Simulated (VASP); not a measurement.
Fe: single point with PBEsol

Crystal: Fe.

```xyz
1
Lattice="-1.4966 1.4966 1.4966 1.4966 -1.4966 1.4966 1.4966 1.4966 -1.4966" Properties=species:S:1:pos:R:3 pbc="T T T"
Fe    0.0000    0.0000    0.0000
```

This cell differs from its parent crystal: strain +0.040 along x and y, +0.040 along z.

```json
{
 "Program": "VASP 6.6.1",
 "Task": "single point",
 "Functional": "PBEsol",
 "Potentials or basis": "VASP PAW PBE potentials, release 64 (Fe)",
 "Cutoff": "520 eV",
 "k mesh": "24 × 24 × 24",
 "Occupations": "gaussian, width 0.15 eV",
 "Spin": "collinear spin, ferromagnetic start",
 "Starting moments": "[2.64] μB"
}
```

* Pressure: -24.8 GPa
* Net moment: 2.60 μB per cell
* Site moments: Fe +2.61 μB
* Valence electrons inside the program's atomic spheres: Fe 6.98

Levels at points of the mesh, in eV from the Fermi level:
Spin up:
```
           k point  band 1  band 2  band 3  band 4  band 5  band 6  band 7  band 8  band 9  band 10
(0.00, 0.00, 0.00)   -7.67   -2.23   -2.23   -2.23   -1.21   -1.21   23.23   23.23   23.23    27.36
(0.50, 0.00, 0.00)   -4.30   -3.07   -1.20   -1.08   -0.14    0.42    5.80   16.80   17.56    20.95
(0.50, 0.50, 0.50)   -4.12   -4.12   -0.35   -0.35   -0.35    8.65    8.65    8.65   13.91    13.91
```
Spin down:
| k point | band 1 | band 2 | band 3 | band 4 | band 5 | band 6 |
| --- | --- | --- | --- | --- | --- | --- |
| (0.00, 0.00, 0.00) | -7.43 | 0.15 | 0.15 | 0.15 | 1.71 | 1.71 |
| (0.50, 0.00, 0.00) | -2.77 | -0.90 | 0.58 | 1.61 | 1.91 | 2.59 |
| (0.50, 0.50, 0.50) | -2.10 | -2.10 | 2.34 | 2.34 | 2.34 | 9.02 |

Run time: 100 s on 1 thread of Intel(R) Xeon(R) Platinum 8259CL CPU @ 2.50GHz (Skylake/Cascade Lake) (shared host), peak memory 0.22 GiB.

Caveat: the cell differs from its parent crystal (strain +0.040 along x and y, +0.040 along z); the cell stands under tension; the PAW data sets were made with another functional, which shifts forces and pressure a little.
